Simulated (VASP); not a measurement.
## SnTe: single point with PBE+D3(BJ)

The system is SnTe.

```
Sn Te
1.0
     0.00000    3.18581    3.18581
     3.18581    0.00000    3.18581
     3.18581    3.18581    0.00000
Sn Te
1 1
Direct
  0.00000 0.00000 0.00000
  0.50000 0.50000 0.50000
```

- Program: VASP 6.6.1
- Task: single point
- Functional: PBE
- Dispersion: D3(BJ)
- Potentials or basis: VASP PAW PBE potentials, release 64 (Sn_d, Te)
- Cutoff: 500 eV
- k mesh: 6 × 6 × 6
- Occupations: gaussian, width 0.1 eV
- Spin: no spin polarisation
- Dipole correction: no
- Further INCAR settings: ALGO = Normal; EDIFF = 1e-06; NBANDS = 17

```
Pressure                   : -1.3 GPa
Band gap on the k mesh     : zero (filled and empty bands touch)
Dispersion energy per atom : -0.387 eV
```

Levels at points of the mesh, in eV from the Fermi level:
| k point | band 8 | band 9 | band 10 | band 11 | band 12 | band 13 |
| --- | --- | --- | --- | --- | --- | --- |
| (0.00, 0.00, 0.00) | -2.09 | -2.09 | -2.09 | 3.25 | 3.25 | 3.25 |
| (0.50, 0.00, 0.00) | -1.76 | -1.76 | 0.00 | 0.00 | 0.38 | 0.38 |
| (0.50, 0.50, 0.00) | -5.38 | -3.62 | -3.62 | 2.27 | 4.73 | 4.73 |

Wall time 28 s on 1 thread of Intel Xeon 8481C, on a shared host, peak memory 0.21 GiB.

Caveat: semilocal functionals underestimate gaps, and a narrow one can read as zero; spin-orbit coupling is left out, which moves the levels of the heavy elements.
